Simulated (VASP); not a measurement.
Wanted: the native input for a VASP 6.6.1 run.

```
Task                   : single point
Functional             : PBE
Potentials or basis    : VASP PAW PBE potentials, release 64 (K_sv, Ge_d)
Cutoff                 : 500 eV
k mesh                 : 1 × 1 × 1
Occupations            : gaussian, width 0.1 eV
Spin                   : collinear spin
Starting moments       : [0.0, 0.0, 0.0, 0.69] μB
Dipole correction      : no
Further INCAR settings : ALGO = Normal; EDIFF = 1e-06; NBANDS = 32
```

The structure of K3Ge lies in POSCAR:

```
K3Ge
1.0
    0.0000000000      4.3110110000      4.3110110000
    4.3110110000      0.0000000000      4.3110110000
    4.3110110000      4.3110110000      0.0000000000
K Ge
3 1
Direct
    0.2500000000      0.2500000000      0.2500000000
    0.7500000000      0.7500000000      0.7500000000
    0.5000000000      0.5000000000      0.5000000000
    0.0000000000      0.0000000000      0.0000000000
```

One way to write it, as run:

INCAR

```
PREC = Accurate
ENCUT = 500
EDIFF = 1E-6
ISMEAR = 0
SIGMA = 0.1
LREAL = False
LASPH = True
NELM = 200
ALGO = Normal
ISIF = 2
LWAVE = False
LCHARG = True
ISPIN = 2
MAGMOM = 0 0 0 0.69
LORBIT = 11
GGA = PE
LELF = True
LVHAR = True
NBANDS = 32
GGA_COMPAT = False
```

KPOINTS

```
Automatic mesh
0
Gamma
  1 1 1
```

Potentials or basis: VASP PAW PBE potentials, release 64 (K_sv, Ge_d).

Launch:

```sh
$ cat potpaw_PBE.64/K_sv/POTCAR potpaw_PBE.64/Ge_d/POTCAR > POTCAR
$ mpirun -np 1 vasp_gam > vasp.out
```

Results of the run:

```json
{
 "Pressure": "4.6 GPa",
 "Net moment": "3.00 μB per cell",
 "Site moments": "K +0.04, +0.01 (each value once); Ge +0.89 μB",
 "Valence electrons inside the program's atomic spheres": "K 7.55; Ge 12.22"
}
```

Caveat: the k points lie up to 1.26 Å⁻¹ apart, too coarse for converged energies, forces and pressures.

It took 46 s on 1 thread of Intel(R) Xeon(R) Processor (Emerald Rapids), with other jobs on the host, peak memory 0.38 GiB.
